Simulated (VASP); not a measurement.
AlN, 4 atoms in the cell. The structure is hexagonal, space group P6_3mc (No. 186). Conventional cell: a = 3.174 Å, b = 3.174 Å, c = 5.079 Å, α = 90.00°, β = 90.00°, γ = 120.00°. Al (site symmetry 3m) has 4 N at 1.93 Å within 2.6 Å. Within 2.6 Å of N (site symmetry 3m) lie 4 Al at 1.93 Å. 

| Property | Result |
| --- | --- |
| Program | VASP 6.6.1 |
| Task | single point |
| Functional | PBE |
| Potentials or basis | VASP PAW PBE potentials, release 64 (Al, N) |
| Cutoff | 600 eV |
| k mesh | 6 × 6 × 4 |
| Occupations | gaussian, width 0.01 eV |
| Spin | no spin polarisation |
| Dipole correction | no |
| Further INCAR settings | ALGO = Normal; EDIFF = 1e-06; NBANDS = 16 |

Potentials or basis: VASP PAW PBE potentials, release 64 (Al, N).

Command:

```sh
$ cat potpaw_PBE.64/Al/POTCAR potpaw_PBE.64/N/POTCAR > POTCAR
$ mpirun -np 1 vasp_std > vasp.out
```

Hardware: 1 thread of Intel Xeon 8481C (shared host).

How long does it take, and how much memory?

It took 15 s on 1 thread of Intel Xeon 8481C, with other jobs on the host, peak memory 0.17 GiB. Counts: scf iterations 13, k points 21.
